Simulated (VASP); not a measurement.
Runs of VASP 6.6.1 on Zn3AsN. The structure is that of space group Pm-3m (No. 221), or close to it. The cells are those of the table. 

| cell | gap on the mesh (eV) | pressure (GPa) |
| --- | --- | --- |
| a = 4.093 Å, 5 atoms | 0.47 | 1.5 |
| a = 4.102 Å, 5 atoms | 0.41 | (b) |
| a = 4.480 Å, 5 atoms | none | -16.5 |
| a = 4.262 Å, 5 atoms | none | (a) |

Alike in all rows: task single point; level PBEsol; potentials or basis VASP PAW PBE potentials, release 64 (As, N, Zn); no spin polarisation; k mesh 4 × 4 × 4; cutoff (eV) 600; smearing gaussian 0.05 eV.

Problem. Estimate the missing entries.

Solution. (a) -9.7; (b) 0.6.

Caveats: some runs use coarse meshes; semilocal functionals underestimate gaps, and a narrow one can read as zero; the PAW data sets were made with another functional, which shifts forces and pressure a little; the cell stands under tension (at least some runs).

A k mesh can miss the band edges, and the runs leave out spin-orbit coupling on As.

A gap of «none» marks levels without a gap at the run's occupations.

Run times: 4 timed runs behind this (PBEsol single point; inputs of 5 atoms) took 29 to 40 s of wall time each, on one MPI rank of various AMD EPYC and Intel Xeon processors. Launch command: `mpirun -np 1 vasp_std > vasp.out`. The hosts were shared, so the times are rough.
